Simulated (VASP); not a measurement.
# GaN in VASP: single point with PBE+D3(BJ)

Aim: the single point of GaN with PBE+D3(BJ).

All numbers are computed with VASP 6.6.1; they aren't measurements. Logs are shortened: lines on timing, memory, paths and dates and some standing lists are left out, and cuts for length are marked.

## (1) The cell of the first run

The cell holds a slab with vacuum, 2 atoms: a = 3.207 Å, b = 3.207 Å, c = 18.200 Å, α = 90.00°, β = 90.00°, γ = 120.00°.

## (2) Single point, PBE+D3(BJ)

The input, INCAR:

```
SYSTEM = GaN
PREC = Accurate
ENCUT = 520
EDIFF = 1E-6
ISMEAR = 0
SIGMA = 0.04
LREAL = .FALSE.
LASPH = .TRUE.
NELM = 120
ALGO = Normal
ISIF = 2
LWAVE = .FALSE.
LCHARG = .TRUE.
LDIPOL = .TRUE.
IDIPOL = 3
DIPOL = 0.5 0.5 0.393
GGA = PE
IVDW = 12
LELF = .TRUE.
LVHAR = .TRUE.
LVACPOTAV = .TRUE.
NBANDS = 16
GGA_COMPAT = .FALSE.
NELMDL = -8
```

The input, KPOINTS:

```
regular mesh
0
G
  12 12 1
  0 0 0
```

The input, POSCAR:

```
GaN
1.0
    3.2065012096      0.0000000000      0.0000000000
   -1.6032506048      2.7769115047      0.0000000000
    0.0000000000      0.0000000000     18.2000000000
Ga N
1 1
Direct
    0.3333333333      0.6666666667      0.3936819897
    0.6666666667      0.3333333333      0.3930288703
```

Potentials or basis: VASP PAW PBE potentials, release 64 (Ga_d, N).

Run with:

```sh
cat potpaw_PBE.64/Ga_d/POTCAR potpaw_PBE.64/N/POTCAR > POTCAR
mpirun -np 1 vasp_std > vasp.out
```

OUTCAR:

```text
SYSTEM = GaN
   PREC = Accurate
   ENCUT = 520
   EDIFF = 1E-6
   ISMEAR = 0
   LREAL = .FALSE.
   LASPH = .TRUE.
   NELM = 120
   ISIF = 2
   GGA = PE
   IVDW = 12
   NELMDL = -8
 IVDW          = 12

 ion  position               nearest neighbor table
   1  0.333  0.667  0.394-   2 1.85   2 1.85   2 1.85
   2  0.667  0.333  0.393-   1 1.85   1 1.85   1 1.85

  LATTYP: Found a hexagonal cell.
 ALAT       =     3.2065012096
 C/A-ratio  =     5.6759685434

  Lattice vectors:

 A1 = (   3.2065012096,   0.0000000000,   0.0000000000)
 A2 = (  -1.6032506048,   2.7769115047,   0.0000000000)
 A3 = (   0.0000000000,   0.0000000000,  18.2000000000)

Analysis of symmetry for initial positions (statically):
=====================================================================
 Subroutine PRICEL returns:
 Original cell was already a primitive cell.

 Routine SETGRP: Setting up the symmetry group for a
 hexagonal supercell.

 Subroutine GETGRP returns: Found  6 space group operations
 (whereof  6 operations were pure point group operations)
 out of a pool of 24 trial point group operations.

The static configuration has the point symmetry C_3v.

Analysis of symmetry for dynamics (positions and initial velocities):
=====================================================================
 Subroutine PRICEL returns:
 Original cell was already a primitive cell.

 Routine SETGRP: Setting up the symmetry group for a
 hexagonal supercell.

 Subroutine GETGRP returns: Found  6 space group operations
 (whereof  6 operations were pure point group operations)
 out of a pool of 24 trial point group operations.

The dynamic configuration has the point symmetry C_3v.

 Subroutine INISYM returns: Found  6 space group operations
 (whereof  6 operations are pure point group operations),
 and found     1 'primitive' translations

----------------------------------------------------------------------------------------

                                     Primitive cell

  volume of cell :     162.0559

  direct lattice vectors                    reciprocal lattice vectors
     3.206501210  0.000000000  0.000000000     0.311866403  0.180056152  0.000000000
    -1.603250605  2.776911505  0.000000000     0.000000000  0.360112304  0.000000000
     0.000000000  0.000000000 18.200000000     0.000000000  0.000000000  0.054945055

  length of vectors
     3.206501210  3.206501210 18.200000000     0.360112304  0.360112304  0.054945055

  position of ions in fractional coordinates (direct lattice)
[... 76 lines left out ...]
   NSW    =      0    number of steps for IOM
   IBRION =     -1    ionic relax: 0-MD 1-quasi-New 2-CG
   NFREE  =      0    steps in history (QN), initial steepest desc. (CG)
   ISIF   =      2    stress and relaxation
   ISYM   =      2    0-nonsym 1-usesym 2-fastsym
   POTIM  = 0.5000    time-step for ionic-motion
   TEBEG  =    0.0;   TEEND  =   0.0 temperature during run
   PSTRESS=    0.0 pullay stress
   NELECT =      18.0000    total number of electrons
   NUPDOWN=      -1.0000    fix difference up-down
   EMIN   =  10.00;   EMAX   =-10.00  energy-range for DOS
   EFERMI =   0.00;   METHOD = LEGACY
   ISMEAR =     0;   SIGMA  =   0.04  broadening in eV -4-tet -1-fermi 0-gaus
   EFERMI_NEDOS =   21; number of points for ismear=-14 and -15
   IALGO  =     38    algorithm
   IMIX   =      4    mixing-type and parameters
     AMIX     =   0.40;   BMIX     =  1.00
     AMIX_MAG =   1.60;   BMIX_MAG =  1.00
  volume/ion in A,a.u.               =      81.03       546.80
  Fermi-wavevector in a.u.,A,eV,Ry     =   0.786944  1.487109  8.425836  0.619282
  Thomas-Fermi vector in A             =   1.891585
   LORBIT       =      0    0 simple, 1 ext, 2 COOP (PROOUT), +10 PAW based schemes
   GGA     = PE    functional components
   LHFCALC =     F    Hartree Fock is set to
   AEXX    =    0.0000 exact exchange contribution
   IVDW    =    12    specifies the selected vdW correction
   LEPSILON=     F    determine dielectric tensor
   LRPA    =     F    only Hartree local field effects (RPA)
 non-spin polarized calculation
 Gauss-broadening in eV      SIGMA  =   0.04
  energy-cutoff  :      520.00
  volume of cell :      162.06
 maximum number of plane-waves:      4416
 NGX is ok and might be reduce to    24
   NGX = 11   NGY = 11   NGZ = 67

 number of electron      17.9999990 magnetization

 dipolmoment           0.000000      0.000000     -0.003479 electrons x Angstroem

 Free energy of the ion-electron system (eV)
  ---------------------------------------------------
  ext. energy  EPLUGINS =         0.00000000
  ---------------------------------------------------
  free energy    TOTEN  =       -11.45435217 eV

  energy without entropy =      -11.45435217  energy(sigma->0) =      -11.45435217

 E-fermi :  -3.6704     XC(G=0):  -2.4067

 val. band max:       -3.8514428573   @ k =   0.3333   0.3333   0.0000
 cond. band min:      -1.6647337822   @ k =   0.0000   0.0000   0.0000
 fundamental gap:      2.1867090751
 Fermi energy:        -3.6703720760

 k-point     1 :       0.0000    0.0000    0.0000
  band No.  band energies     occupation
      1     -19.1341      2.00000
      2     -17.2080      2.00000
      3     -17.2080      2.00000
      4     -16.9646      2.00000
      5     -16.9646      2.00000
      6     -16.2963      2.00000
[... 338 lines left out ...]
      3     -17.0691      2.00000
      4     -17.0176      2.00000
      5     -16.9036      2.00000
      6     -14.7525      2.00000
[... 8 lines left out ...]
     15       7.2990      0.00000
     16       7.6448      0.00000

------------------------ aborting loop because EDIFF is reached ----------------------------------------

 Edisp (eV)   -0.17730

 E8    (eV) :    -0.0752

  FORCE on cell =-STRESS in cart. coord.  units (eV):
  Direction    XX          YY          ZZ          XY          YZ          ZX
  --------------------------------------------------------------------------------------
  -------------------------------------------------------------------------------------
  Total      -0.05557    -0.05557    -0.01559    -0.00000    -0.00000     0.00000
  in kB      -0.54935    -0.54935    -0.15417    -0.00000    -0.00000     0.00000
  external pressure =       -0.42 kB  Pullay stress =        0.00 kB

 VOLUME and BASIS-vectors are now :
 -----------------------------------------------------------------------------
  energy-cutoff  :      520.00
  volume of cell :      162.06
      direct lattice vectors                 reciprocal lattice vectors
     3.206501210  0.000000000  0.000000000     0.311866403  0.180056152  0.000000000
    -1.603250605  2.776911505  0.000000000     0.000000000  0.360112304  0.000000000
     0.000000000  0.000000000 18.200000000     0.000000000  0.000000000  0.054945055

 POSITION                                       TOTAL-FORCE (eV/Angst)
 -----------------------------------------------------------------------------------
     -0.00000      1.85127      7.16501         0.000000      0.000000     -0.040730
      1.60325      0.92564      7.15313        -0.000000     -0.000000      0.040730
 -----------------------------------------------------------------------------------
    total drift:                                0.000006     -0.000004      0.001703

  FREE ENERGIE OF THE ION-ELECTRON SYSTEM (eV)
  ---------------------------------------------------
  free  energy   TOTEN  =       -11.6316488839 eV

  energy  without entropy=      -11.6316488839  energy(sigma->0) =      -11.63164888

 vacuum level on the upper side and lower side of the slab         1.409         1.480
```

stdout:

```text
POSCAR found type information on POSCAR GaN
 POSCAR found :  2 types and       2 ions
 scaLAPACK will be used
 LDA part: xc-table for (Slater+PW92), standard interpolation
 POSCAR, INCAR and KPOINTS ok, starting setup
 FFT: planning ... GRIDC
 FFT: planning ... GRID_SOFT
 FFT: planning ... GRID
 WAVECAR not read
 entering main loop
 -----------------------------------------------------------------------------
|                                                                             |
|           W    W    AA    RRRRR   N    N  II  N    N   GGGG   !!!           |
|           W    W   A  A   R    R  NN   N  II  NN   N  G    G  !!!           |
|           W    W  A    A  R    R  N N  N  II  N N  N  G       !!!           |
|           W WW W  AAAAAA  RRRRR   N  N N  II  N  N N  G  GGG   !            |
|           WW  WW  A    A  R   R   N   NN  II  N   NN  G    G                |
|           W    W  A    A  R    R  N    N  II  N    N   GGGG   !!!           |
|                                                                             |
|     Did not find any points to average over, which means that no vacuum     |
|     field-free region was found. Please increase the size of  your cell     |
|     in the dimension of the dipole correction to obtain accurate            |
|     workfunction values.                                                    |
|                                                                             |
 -----------------------------------------------------------------------------
```

It took 2.7 min on 1 thread of Intel Xeon (Emerald Rapids), shared host; peak memory 0.28 GiB.

What came out:

```yaml
Free_energy: -11.6316 eV
Largest_force: 0.041 eV/Å
Band_gap_on_the_k_mesh: 2.19 eV (least direct gap 2.48 eV)
Dispersion_energy_per_atom: -0.089 eV
```

Forces on the atoms (eV/Å):
```
Ga   0.000  0.000 -0.041
N    0.000  0.000  0.041
```
